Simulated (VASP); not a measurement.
Wanted: the native input for a VASP 6.6.1 run.

```
Task                   : single point
Functional             : PBEsol
Potentials or basis    : VASP PAW PBE potentials, release 64 (K_sv)
Cutoff                 : 520 eV
k mesh                 : 10 × 10 × 10
Occupations            : gaussian, width 0.1 eV
Spin                   : no spin polarisation
Dipole correction      : no
Further INCAR settings : ALGO = Fast; EDIFF = 1e-06; NBANDS = 10
```

The structure of K lies in POSCAR:

```
K
1.0
    4.2589297381     -0.0039656043     -0.0012069231
   -0.0039656043      4.1941438326      0.0035345604
   -0.0012069231      0.0035345604      4.1944455633
K
1
Direct
    0.0000000000      0.0000000000      0.0000000000
```

This cell differs from its parent crystal: the cell strained at random.

These files were run (other wordings do the same):

INCAR

```
SYSTEM = K
ALGO = Fast ; EDIFF = 1E-6
ENCUT = 520 ; GGA = PS
ISIF = 2 ; ISMEAR = 0
LASPH = .TRUE. ; LCHARG = .FALSE.
LREAL = .FALSE. ; LWAVE = .FALSE.
NBANDS = 10 ; NELM = 100
PREC = Accurate ; SIGMA = 0.1
```

KPOINTS

```
k-points
0
G
  10 10 10
  0 0 0
```

Potentials or basis: VASP PAW PBE potentials, release 64 (K_sv).

Command:

```console
$ cat potpaw_PBE.64/K_sv/POTCAR > POTCAR
$ mpirun -np 1 vasp_std > vasp.out
```

Results of the run:

```json
{
 "Pressure": "0.0 GPa"
}
```

Caveat: the cell differs from its parent crystal (the cell strained at random); the PAW data sets were made with another functional, which shifts forces and pressure a little.

Run time: 2.4 min on 1 thread of Intel(R) Xeon(R) Platinum 8375C CPU @ 2.90GHz (Ice Lake) (shared host), peak memory 0.45 GiB.
